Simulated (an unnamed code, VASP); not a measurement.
Given: the input of a run of VASP 6.6.1 on Li2S.

INCAR

```
SYSTEM = Li2S
PREC = Accurate
ENCUT = 750
EDIFF = 1E-6
ISMEAR = -1
SIGMA = 0.05
LREAL = .FALSE.
LASPH = .TRUE.
NELM = 120
ALGO = Normal
ISIF = 2
LWAVE = .FALSE.
LCHARG = .TRUE.
LELF = .TRUE.
LVHAR = .TRUE.
NBANDS = 13
GGA_COMPAT = .FALSE.
```

The input KPOINTS:

```
Automatic mesh
0
G
  7 7 7
  0 0 0
```

File POSCAR:

```
Li2S
1.0
    0.0000000000      2.8254088207      2.8254088207
    2.8254088207      0.0000000000      2.8254088207
    2.8254088207      2.8254088207      0.0000000000
S Li
1 2
Direct
    0.0000000000      0.0000000000      0.0000000000
    0.7500000000      0.7500000000      0.7500000000
    0.2500000000      0.2500000000      0.2500000000
```

Potentials or basis: VASP PAW LDA potentials, release 64 (S, Li_sv).

Command:

```sh
$ cat potpaw_LDA.64/S/POTCAR potpaw_LDA.64/Li_sv/POTCAR > POTCAR
$ mpirun -np 1 vasp_std > vasp.out
```

**Question.** Translate it to the unnamed code. Potentials there: unnamed-code PAW.

**Answer.** As run (the cutoff follows the program's own potentials):

The input input.yaml:

```yaml
crystal:
  lattice:
    - [0.0, 2.8254088207, 2.8254088207]
    - [2.8254088207, 0.0, 2.8254088207]
    - [2.8254088207, 2.8254088207, 0.0]
  atoms:
    - { symbol: S, position: [0.0, 0.0, 0.0] }
    - { symbol: Li, position: [0.75, 0.75, 0.75] }
    - { symbol: Li, position: [0.25, 0.25, 0.25] }
hamiltonian:
  xc: lda
  pseudopotentials: { kind: paw }
kpoints:
  mp_grid: { grid: [7, 7, 7] }
scf:
  occupations: { method: fermi_dirac, width: 0.05 }
output:
  forces: true
  stress: true
  eigenvalues: true
```

Potentials or basis: unnamed-code PAW.

Command:

```bash
$ dft run input.yaml --threads 1 --pin off --max-ram 3584MiB --backend cpu --events-out ev --progress --plain --runs-dir out
```

Both were run:

|  | VASP | unnamed code | unnamed code less VASP |
| --- | --- | --- | --- |
| gap on the k mesh at the Fermi level (eV) | 3.30 | 3.30 | -0.002 |
| least direct gap on the mesh (eV) | 4.19 | 4.18 | -0.011 |
| pressure (GPa) | -2.0 | -1.9 | +0.08 |

LDA's correlation is that of Perdew and Zunger in VASP and of Perdew and Wang (1992) in the unnamed code.

Noted on the unnamed code's run: odd divisions of the mesh miss points on the zone boundary, where band edges often lie, so the gap on the mesh can be too wide.

Run times:

|  | VASP | unnamed code |
| --- | --- | --- |
| wall time | not given | 0.8 s |
| run on | 1 core | 1 thread |
| processor | Intel Xeon Platinum 8259CL (Skylake/Cascade Lake) | Intel Xeon at 2.3 GHz |
| launch command | `mpirun -np 1 vasp_std > vasp.out` | `dft run input.yaml --threads 1 --pin off --max-ram 3584MiB --backend cpu --events-out ev --progress --plain --runs-dir out` |

Each time is that of a single run on a host shared with other jobs, which can slow it. A run may also have computed things that aren't shown. The unnamed code was a development build. These times show the scale of the cost.
